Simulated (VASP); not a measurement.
# GaP in VASP: a series of runs

GaP is run at these levels: PBE; tasks: single point.

All numbers are computed with VASP 6.6.1; they aren't measurements. Logs are shortened: lines on timing, memory, paths and dates and some standing lists are left out, and cuts for length are marked.

## (1) The cell of the first run

The cell holds a slab with vacuum, 2 atoms: a = 3.903 Å, b = 3.903 Å, c = 28.000 Å, α = 90.00°, β = 90.00°, γ = 120.00°.

## (2) Single point, PBE

The input, INCAR:

```
PREC = Accurate
ENCUT = 400
EDIFF = 1E-6
ISMEAR = 0
SIGMA = 0.02
LREAL = F
LASPH = T
NELM = 120
ALGO = Normal
ISIF = 2
LWAVE = F
LCHARG = F
LDIPOL = T
IDIPOL = 3
DIPOL = 0.5 0.5 0.500
GGA = PE
NBANDS = 16
GGA_COMPAT = F
NELMDL = -8
```

The input, KPOINTS:

```
regular mesh
0
Gamma
  9 9 1
```

The input, POSCAR:

```
GaP
1.0
    3.9030000000      0.0000000000      0.0000000000
   -1.9515000000      3.3800971510      0.0000000000
    0.0000000000      0.0000000000     28.0000000000
Ga P
1 1
Direct
    0.3333333333      0.6666666667      0.5000000000
    0.6666666667      0.3333333333      0.5000000000
```

Potentials or basis: VASP PAW PBE potentials, release 64 (Ga_d, P).

Run with:

```console
cat potpaw_PBE.64/Ga_d/POTCAR potpaw_PBE.64/P/POTCAR > POTCAR
mpirun -np 1 vasp_std > vasp.out
```

OUTCAR:

```text
PREC = Accurate
   ENCUT = 400
   EDIFF = 1E-6
   ISMEAR = 0
   LREAL = F
   LASPH = T
   NELM = 120
   ISIF = 2
   GGA = PE
   NELMDL = -8

 ion  position               nearest neighbor table
   1  0.333  0.667  0.500-   2 2.25   2 2.25   2 2.25
   2  0.667  0.333  0.500-   1 2.25   1 2.25   1 2.25

  LATTYP: Found a hexagonal cell.
 ALAT       =     3.9030000000
 C/A-ratio  =     7.1739687420

  Lattice vectors:

 A1 = (   3.9030000000,   0.0000000000,   0.0000000000)
 A2 = (  -1.9515000000,   3.3800971510,   0.0000000000)
 A3 = (   0.0000000000,   0.0000000000,  28.0000000000)

Analysis of symmetry for initial positions (statically):
=====================================================================
 Subroutine PRICEL returns:
 Original cell was already a primitive cell.

 Routine SETGRP: Setting up the symmetry group for a
 hexagonal supercell.

 Subroutine GETGRP returns: Found 12 space group operations
 (whereof 12 operations were pure point group operations)
 out of a pool of 24 trial point group operations.

The static configuration has the point symmetry D_3h.

Analysis of symmetry for dynamics (positions and initial velocities):
=====================================================================
 Subroutine PRICEL returns:
 Original cell was already a primitive cell.

 Routine SETGRP: Setting up the symmetry group for a
 hexagonal supercell.

 Subroutine GETGRP returns: Found 12 space group operations
 (whereof 12 operations were pure point group operations)
 out of a pool of 24 trial point group operations.

The dynamic configuration has the point symmetry D_3h.

 Subroutine INISYM returns: Found 12 space group operations
 (whereof 12 operations are pure point group operations),
 and found     1 'primitive' translations

----------------------------------------------------------------------------------------

                                     Primitive cell

  volume of cell :     369.3905

  direct lattice vectors                    reciprocal lattice vectors
     3.903000000  0.000000000  0.000000000     0.256213169  0.147924742  0.000000000
    -1.951500000  3.380097151  0.000000000     0.000000000  0.295849485  0.000000000
     0.000000000  0.000000000 28.000000000     0.000000000  0.000000000  0.035714286

  length of vectors
     3.903000000  3.903000000 28.000000000     0.295849485  0.295849485  0.035714286

  position of ions in fractional coordinates (direct lattice)
     0.333333333  0.666666667  0.500000000
     0.666666667  0.333333333  0.500000000

  ion indices of the primitive-cell ions
   primitive index   ion index
                 1           1
                 2           2

----------------------------------------------------------------------------------------

 KPOINTS: regular mesh

Automatic generation of k-mesh.
 Grid dimensions read from file:
 generate k-points for:    9    9    1

 Generating k-lattice:

  Cartesian coordinates                     Fractional coordinates (reciprocal lattice)
     0.028468130  0.016436082  0.000000000     0.111111111  0.000000000  0.000000000
     0.000000000  0.032872165  0.000000000     0.000000000  0.111111111  0.000000000
     0.000000000  0.000000000  0.035714286     0.000000000  0.000000000  1.000000000

  Length of vectors
     0.032872165  0.032872165  0.035714286

  Shift w.r.t. Gamma in fractional coordinates (k-lattice)
     0.000000000  0.000000000  0.000000000

 Subroutine IBZKPT returns following result:
 ===========================================

 Found     12 irreducible k-points:

 Following reciprocal coordinates:
            Coordinates               Weight
  0.000000  0.000000  0.000000      1.000000
  0.111111  0.000000  0.000000      6.000000
  0.222222  0.000000  0.000000      6.000000
  0.333333  0.000000  0.000000      6.000000
  0.444444  0.000000  0.000000      6.000000
  0.111111  0.111111  0.000000      6.000000
  0.222222  0.111111  0.000000     12.000000
  0.333333  0.111111  0.000000     12.000000
  0.444444  0.111111  0.000000      6.000000
  0.222222  0.222222  0.000000      6.000000
  0.333333  0.222222  0.000000     12.000000
  0.333333  0.333333  0.000000      2.000000
   k-points           NKPTS =     12   k-points in BZ     NKDIM =     12   number of bands    NBANDS=     16
   number of dos      NEDOS =    301   number of ions     NIONS =      2
   total plane-waves  NPLWV = 150528
   dimension x,y,z NGX =    28 NGY =   28 NGZ =  192
   dimension x,y,z NGXF=    56 NGYF=   56 NGZF=  384
   ions per type =               1   1
   NGX,Y,Z   is equivalent  to a cutoff of  11.93, 11.93, 11.40 a.u.
   NGXF,Y,Z  is equivalent  to a cutoff of  23.85, 23.85, 22.80 a.u.
 SYSTEM =  unknown system
   PREC   = accura    normal or accurate (medium, high low for compatibility)
   ISTART =      0    job   : 0-new  1-cont  2-samecut
   ICHARG =      2    charge: 1-file 2-atom 10-const
   ISPIN  =      1    spin polarized calculation?
   LNONCOLLINEAR =      F non collinear calculations
   LSORBIT =      F    spin-orbit coupling
   LASPH  =      T    aspherical Exc in radial PAW
   ENCUT  =  400.0 eV  29.40 Ry    5.42 a.u.   6.36  6.36 45.66*2*pi/ulx,y,z
   NELM   =    120;   NELMIN=  2; NELMDL= -8     # of ELM steps
   EDIFF  = 0.1E-05   stopping-criterion for ELM
   LREAL  =      F    real-space projection
   EDIFFG = 0.1E-04   stopping-criterion for IOM
   NSW    =      0    number of steps for IOM
   IBRION =     -1    ionic relax: 0-MD 1-quasi-New 2-CG
   NFREE  =      0    steps in history (QN), initial steepest desc. (CG)
   ISIF   =      2    stress and relaxation
   ISYM   =      2    0-nonsym 1-usesym 2-fastsym
   POTIM  = 0.5000    time-step for ionic-motion
   TEBEG  =    0.0;   TEEND  =   0.0 temperature during run
   PSTRESS=    0.0 pullay stress
   NELECT =      18.0000    total number of electrons
   NUPDOWN=      -1.0000    fix difference up-down
   EMIN   =  10.00;   EMAX   =-10.00  energy-range for DOS
   EFERMI =   0.00;   METHOD = LEGACY
   ISMEAR =     0;   SIGMA  =   0.02  broadening in eV -4-tet -1-fermi 0-gaus
   EFERMI_NEDOS =   21; number of points for ismear=-14 and -15
   IALGO  =     38    algorithm
   IMIX   =      4    mixing-type and parameters
     AMIX     =   0.40;   BMIX     =  1.00
     AMIX_MAG =   1.60;   BMIX_MAG =  1.00
  volume/ion in A,a.u.               =     184.70      1246.39
  Fermi-wavevector in a.u.,A,eV,Ry     =   0.597958  1.129976  4.864808  0.357553
  Thomas-Fermi vector in A             =   1.648880
   LORBIT       =      0    0 simple, 1 ext, 2 COOP (PROOUT), +10 PAW based schemes
   GGA     = PE    functional components
   LHFCALC =     F    Hartree Fock is set to
   AEXX    =    0.0000 exact exchange contribution
   IVDW    =     0    specifies the selected vdW correction
   LEPSILON=     F    determine dielectric tensor
   LRPA    =     F    only Hartree local field effects (RPA)
 non-spin polarized calculation
 Gauss-broadening in eV      SIGMA  =   0.02
  energy-cutoff  :      400.00
  volume of cell :      369.39
 maximum number of plane-waves:      6751
 NGX is ok and might be reduce to    28
   NGX = 13   NGY = 13   NGZ = 91

 number of electron      17.9999999 magnetization

 dipolmoment           0.000000      0.000000      0.000000 electrons x Angstroem

 Free energy of the ion-electron system (eV)
  ---------------------------------------------------
  ext. energy  EPLUGINS =         0.00000000
  ---------------------------------------------------
  free energy    TOTEN  =        -8.23544858 eV

  energy without entropy =       -8.23544858  energy(sigma->0) =       -8.23544858

 E-fermi :  -4.1666     XC(G=0):  -1.5512

 val. band max:       -4.2581266382   @ k =   0.3333   0.3333   0.0000
 cond. band min:      -2.9413162020   @ k =   0.0000   0.0000   0.0000
 fundamental gap:      1.3168104362
 Fermi energy:        -4.1666402239

 k-point     1 :       0.0000    0.0000    0.0000
  band No.  band energies     occupation
      1     -19.0684      2.00000
      2     -18.9243      2.00000
      3     -18.9243      2.00000
      4     -18.8575      2.00000
      5     -18.8575      2.00000
      6     -15.4766      2.00000
[... 8 lines left out ...]
     15       1.0985      0.00000
     16       1.4660      0.00000

 k-point     2 :       0.1111    0.0000    0.0000
  band No.  band energies     occupation
      1     -19.0605      2.00000
      2     -18.9264      2.00000
      3     -18.9176      2.00000
      4     -18.8599      2.00000
      5     -18.8580      2.00000
      6     -15.3539      2.00000
[... 8 lines left out ...]
     15       1.2614      0.00000
     16       1.5768      0.00000

 k-point     3 :       0.2222    0.0000    0.0000
  band No.  band energies     occupation
      1     -19.0436      2.00000
      2     -18.9294      2.00000
      3     -18.9003      2.00000
      4     -18.8659      2.00000
      5     -18.8593      2.00000
      6     -14.9935      2.00000
[... 8 lines left out ...]
     15       1.7537      0.00000
     16       2.2236      0.00000

 k-point     4 :       0.3333    0.0000    0.0000
  band No.  band energies     occupation
      1     -19.0308      2.00000
      2     -18.9283      2.00000
      3     -18.8804      2.00000
      4     -18.8727      2.00000
      5     -18.8607      2.00000
      6     -14.4433      2.00000
[... 8 lines left out ...]
     15       2.9790      0.00000
     16       3.1043      0.00000

 k-point     5 :       0.4444    0.0000    0.0000
  band No.  band energies     occupation
      1     -19.0267      2.00000
      2     -18.9243      2.00000
      3     -18.8771      2.00000
      4     -18.8674      2.00000
      5     -18.8617      2.00000
      6     -13.9060      2.00000
[... 8 lines left out ...]
     15       3.6967      0.00000
     16       4.0096      0.00000

 k-point     6 :       0.1111    0.1111    0.0000
  band No.  band energies     occupation
      1     -19.0477      2.00000
      2     -18.9297      2.00000
      3     -18.9053      2.00000
      4     -18.8639      2.00000
      5     -18.8591      2.00000
      6     -15.1117      2.00000
[... 8 lines left out ...]
     15       1.5921      0.00000
     16       2.1023      0.00000

 k-point     7 :       0.2222    0.1111    0.0000
  band No.  band energies     occupation
      1     -19.0310      2.00000
      2     -18.9323      2.00000
      3     -18.8873      2.00000
      4     -18.8699      2.00000
      5     -18.8609      2.00000
      6     -14.6501      2.00000
[... 8 lines left out ...]
     15       2.2347      0.00000
     16       2.6633      0.00000

 k-point     8 :       0.3333    0.1111    0.0000
  band No.  band energies     occupation
      1     -19.0207      2.00000
      2     -18.9302      2.00000
      3     -18.8751      2.00000
      4     -18.8727      2.00000
      5     -18.8625      2.00000
      6     -14.0707      2.00000
[... 8 lines left out ...]
     15       3.2154      0.00000
     16       3.4165      0.00000

 k-point     9 :       0.4444    0.1111    0.0000
  band No.  band energies     occupation
      1     -19.0181      2.00000
      2     -18.9279      2.00000
      3     -18.8771      2.00000
      4     -18.8674      2.00000
      5     -18.8631      2.00000
      6     -13.7399      2.00000
[... 8 lines left out ...]
     15       4.2242      0.00000
     16       4.4762      0.00000

 k-point    10 :       0.2222    0.2222    0.0000
  band No.  band energies     occupation
      1     -19.0135      2.00000
      2     -18.9367      2.00000
      3     -18.8758      2.00000
      4     -18.8735      2.00000
      5     -18.8636      2.00000
      6     -14.1374      2.00000
[... 8 lines left out ...]
     15       3.0449      0.00000
     16       3.1095      0.00000

 k-point    11 :       0.3333    0.2222    0.0000
  band No.  band energies     occupation
      1     -19.0007      2.00000
      2     -18.9389      2.00000
      3     -18.8753      2.00000
      4     -18.8711      2.00000
      5     -18.8658      2.00000
      6     -13.6559      2.00000
[... 8 lines left out ...]
     15       4.0145      0.00000
     16       4.1729      0.00000

 k-point    12 :       0.3333    0.3333    0.0000
  band No.  band energies     occupation
      1     -18.9866      2.00000
      2     -18.9471      2.00000
      3     -18.8746      2.00000
      4     -18.8720      2.00000
      5     -18.8680      2.00000
      6     -13.4549      2.00000
[... 8 lines left out ...]
     15       4.0202      0.00000
     16       4.4432      0.00000

------------------------ aborting loop because EDIFF is reached ----------------------------------------

 vacuum level on the upper side and lower side of the slab       (xc-potential included)        -0.009        -0.009

  FORCE on cell =-STRESS in cart. coord.  units (eV):
  Direction    XX          YY          ZZ          XY          YZ          ZX
  --------------------------------------------------------------------------------------
  -------------------------------------------------------------------------------------
  Total        0.2822081      0.2822081     -0.0545677      0.0000000      0.0000000      0.0000000
  in kB        1.2240362      1.2240362     -0.2366795      0.0000000      0.0000000      0.0000000
  external PRESSURE =       0.7371310 kB  Pullay stress =       0.0000000 kB

 VOLUME and BASIS-vectors are now :
 -----------------------------------------------------------------------------
  energy-cutoff  :      400.00
  volume of cell :      369.39
      direct lattice vectors                 reciprocal lattice vectors
     3.903000000  0.000000000  0.000000000     0.256213169  0.147924742  0.000000000
    -1.951500000  3.380097151  0.000000000     0.000000000  0.295849485  0.000000000
     0.000000000  0.000000000 28.000000000     0.000000000  0.000000000  0.035714286

 POSITION                                       TOTAL-FORCE (eV/Angst)
 -----------------------------------------------------------------------------------
     -0.00000      2.25340     14.00000         0.000000      0.000000      0.000000
      1.95150      1.12670     14.00000         0.000000      0.000000      0.000000
 -----------------------------------------------------------------------------------
    total drift:                               -0.000001      0.000001     -0.000000

  FREE ENERGIE OF THE ION-ELECTRON SYSTEM (eV)
  ---------------------------------------------------
  free  energy   TOTEN  =        -8.2354485845 eV

  energy  without entropy=       -8.2354485845  energy(sigma->0) =       -8.23544858

 vacuum level on the upper side and lower side of the slab         1.056         1.056
```

Run time: 4.4 min. Hardware: 1 thread of Intel Xeon 8481C, shared host; peak memory 0.39 GiB.

Results:

| Item | Value |
| --- | --- |
| Free energy | -8.2354 eV |
| Band gap on the k mesh | 1.32 eV (least direct gap 2.12 eV) |

## (3) Single point, PBE

This run uses another cell than the first one.

The input, INCAR:

```
ALGO = Normal
DIPOL = 0.5 0.5 0.500
EDIFF = 1E-6
ENCUT = 400
GGA = PE
GGA_COMPAT = False
IDIPOL = 3
ISIF = 2
ISMEAR = 0
LASPH = True
LCHARG = False
LDIPOL = True
LREAL = False
LWAVE = False
NBANDS = 16
NELM = 120
NELMDL = -8
PREC = Accurate
SIGMA = 0.02
```

The input, KPOINTS:

```
k-points
0
Gamma
  9 9 1
```

The input, POSCAR:

```
GaP
1.0
    3.7020000000      0.0000000000      0.0000000000
   -1.8510000000      3.2060260448      0.0000000000
    0.0000000000      0.0000000000     28.0000000000
Ga P
1 1
Direct
    0.3333333333      0.6666666667      0.5000000000
    0.6666666667      0.3333333333      0.5000000000
```

Potentials or basis: VASP PAW PBE potentials, release 64 (Ga_d, P).

Run with:

```console
cat potpaw_PBE.64/Ga_d/POTCAR potpaw_PBE.64/P/POTCAR > POTCAR
mpirun -np 1 vasp_std > vasp.out
```

It took 1.8 min on 1 thread of Intel Xeon (Emerald Rapids), shared host; peak memory 0.33 GiB.

The run converged. Its results:

```yaml
Free_energy: -7.9249 eV
Band_gap_on_the_k_mesh: 2.42 eV
```

Levels at points of the mesh, in eV from the valence-band top:
| k point | band 5 | band 6 | band 7 | band 8 | band 9 | band 10 | band 11 | band 12 | band 13 | band 14 |
| --- | --- | --- | --- | --- | --- | --- | --- | --- | --- | --- |
| (0.00, 0.00, 0.00) | -14.51 | -11.75 | -2.63 | -0.53 | -0.53 | 2.77 | 4.18 | 4.95 | 4.95 | 4.98 |

## (4) Single point, PBE

This run uses another cell than the first one.

The input, INCAR:

```
SYSTEM = GaP
ALGO = Normal
DIPOL = 0.5 0.5 0.500
EDIFF = 1E-6
ENCUT = 400
GGA = PE
GGA_COMPAT = .FALSE.
IDIPOL = 3
ISIF = 2
ISMEAR = 0
LASPH = .TRUE.
LCHARG = .FALSE.
LDIPOL = .TRUE.
LREAL = .FALSE.
LWAVE = .FALSE.
NBANDS = 16
NELM = 120
NELMDL = -8
PREC = Accurate
SIGMA = 0.02
```

The input, KPOINTS:

```
k-points
0
G
  9 9 1
  0 0 0
```

The input, POSCAR:

```
GaP
1.0
    3.9530000000      0.0000000000      0.0000000000
   -1.9765000000      3.4233984212      0.0000000000
    0.0000000000      0.0000000000     28.0000000000
Ga P
1 1
Direct
    0.3333333333      0.6666666667      0.5000000000
    0.6666666667      0.3333333333      0.5000000000
```

Run with:

```console
cat potpaw_PBE.64/Ga_d/POTCAR potpaw_PBE.64/P/POTCAR > POTCAR
mpirun -np 1 vasp_std > vasp.out
```

Wall time 72 s (1 thread of Intel Xeon (Emerald Rapids), shared host); peak memory 0.4 GiB.

It converged, with:

| Quantity | Value |
| --- | --- |
| Free energy | -8.2303 eV |
| Band gap on the k mesh | 0.98 eV (least direct gap 1.83 eV) |

Levels at points of the mesh, in eV from the valence-band top:
| k point | band 5 | band 6 | band 7 | band 8 | band 9 | band 10 | band 11 | band 12 | band 13 | band 14 |
| --- | --- | --- | --- | --- | --- | --- | --- | --- | --- | --- |
| (0.00, 0.00, 0.00) | -14.63 | -11.09 | -2.08 | -0.85 | -0.85 | 0.98 | 4.26 | 4.50 | 4.50 | 5.00 |

## (5) The runs side by side

| cell | gap on the mesh (eV) |
| --- | --- |
| a = 3.903, b = 3.903, c = 28.000 Å, angles 90.0, 90.0, 120.0°, 2 atoms | 1.32 |
| a = 3.702, b = 3.702, c = 28.000 Å, angles 90.0, 90.0, 120.0°, 2 atoms | 2.42 |
| a = 3.953, b = 3.953, c = 28.000 Å, angles 90.0, 90.0, 120.0°, 2 atoms | 0.98 |

Alike in all rows: task single point; level PBE; potentials or basis VASP PAW PBE potentials, release 64 (Ga_d, P); no spin polarisation; k mesh 9 × 9 × 1; cutoff (eV) 400; smearing gaussian 0.02 eV.

Absolute energies hang on the potentials; compare differences alone.
